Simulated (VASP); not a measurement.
A run of VASP 6.6.1 is set up as follows.

Contents of POSCAR:

```
PbO
1.0
    0.0000000000      2.7987768021      2.7987768021
    2.7987768021      0.0000000000      2.7987768021
    2.7987768021      2.7987768021      0.0000000000
Pb O
1 1
Direct
    0.0000000000      0.0000000000      0.0000000000
    0.2500000000      0.2500000000      0.2500000000
```

Contents of INCAR.step1:

```
SYSTEM = PbO
  PREC = Accurate
  ENCUT = 500
  EDIFF = 1E-8
  ISMEAR = 0
  SIGMA = 0.01
  LREAL = .False.
  LASPH = .True.
  NELM = 100
  ALGO = Normal
  LWAVE = .True.
  LCHARG = .False.
  GGA = PE
```

INCAR.step2

```
SYSTEM = PbO
  PREC = Accurate
  ENCUT = 500
  EDIFF = 1E-8
  ISMEAR = 0
  SIGMA = 0.01
  LREAL = .False.
  LASPH = .True.
  NELM = 1
  ALGO = Exact
  LWAVE = .True.
  LCHARG = .False.
  GGA = PE
  NBANDS = 251
  LOPTICS = .True.
  ISTART = 1
```

File INCAR.step3:

```
SYSTEM = PbO
  PREC = Accurate
  ENCUT = 500
  EDIFF = 1E-8
  ISMEAR = 0
  SIGMA = 0.01
  LREAL = .False.
  LASPH = .True.
  ALGO = EVGW0
  LWAVE = .False.
  LCHARG = .False.
  GGA = PE
  NELMGW = 1
  NBANDS = 251
  ENCUTGW = 180.0
  NOMEGA = 96
  PRECFOCK = Fast
  ISTART = 1
  NBANDSGW = 19
  OMEGAMAX = 20
```

KPOINTS

```
regular mesh
0
Gamma
  6 6 6
  0 0 0
```

Potentials or basis: VASP PAW PBE potentials, release 64 (Pb_d_GW, O_GW).

The run is started by

```sh
$ cat potpaw_PBE.64/Pb_d_GW/POTCAR potpaw_PBE.64/O_GW/POTCAR > POTCAR
$ cp INCAR.step1 INCAR
$ mpirun -np 1 vasp_std > vasp.out
$ cp INCAR.step2 INCAR
$ mpirun -np 1 vasp_std > vasp.out
$ cp INCAR.step3 INCAR
$ mpirun -np 1 vasp_std > vasp.out
```

Predict the quasiparticle gap.

0.51 eV.

Estimate the least direct quasiparticle gap.

0.76 eV.

Estimate the least direct gap of the starting levels on the mesh.

0.61 eV.

What does it give for the band gap of the starting levels on the mesh?

0.48 eV.

Caveat: bands, screening cutoff and mesh are small and nothing is extrapolated, so the quasiparticle values aren't converged; the structure was generated, so it needn't be the stable form of PbO; spin-orbit coupling is left out, which moves the levels of the heavy elements.

Timing: the VASP run behind this (2 atoms in its input) needed 55 min (wall time) on one MPI rank of Intel Xeon Platinum 8488C (Sapphire Rapids). The host was shared with other jobs.
